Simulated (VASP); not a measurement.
A run of VASP 6.6.1 is set up as follows.

The input INCAR:

```
  PREC = Accurate
  ENCUT = 520
  EDIFF = 1E-6
  ISMEAR = 0
  SIGMA = 0.1
  LREAL = F
  LASPH = T
  NELM = 100
  ALGO = Fast
  ISIF = 2
  LWAVE = F
  LCHARG = F
  GGA = PS
  NBANDS = 12
```

The input KPOINTS:

```
regular mesh
0
Gamma
  8 8 8
```

File POSCAR:

```
Cu
1.0
    0.0000000000      1.7887153400      1.7887153400
    1.7887153400      0.0000000000      1.7887153400
    1.7887153400      1.7887153400      0.0000000000
Cu
1
Direct
    0.0000000000      0.0000000000      0.0000000000
```

Potentials or basis: VASP PAW PBE potentials, release 64 (Cu).

Launch:

```bash
$ cat potpaw_PBE.64/Cu/POTCAR > POTCAR
$ mpirun -np 1 vasp_std > vasp.out
```

Question: Predict the band gap on the k mesh.

Answer: Zero (an odd number of electrons rules out a gap without spin polarisation).

Question: Predict the pressure.

Answer: 0.0 GPa.

Caveat: the k points lie up to 0.38 Å⁻¹ apart, too coarse for converged energies and pressures of a metal; the PAW data sets were made with another functional, which shifts forces and pressure a little.

Timing: the PBEsol single point behind this needed 9.9 s (wall time) on one MPI rank of Intel Xeon Platinum 8259CL (Skylake/Cascade Lake). The host was shared, so the time is rough.
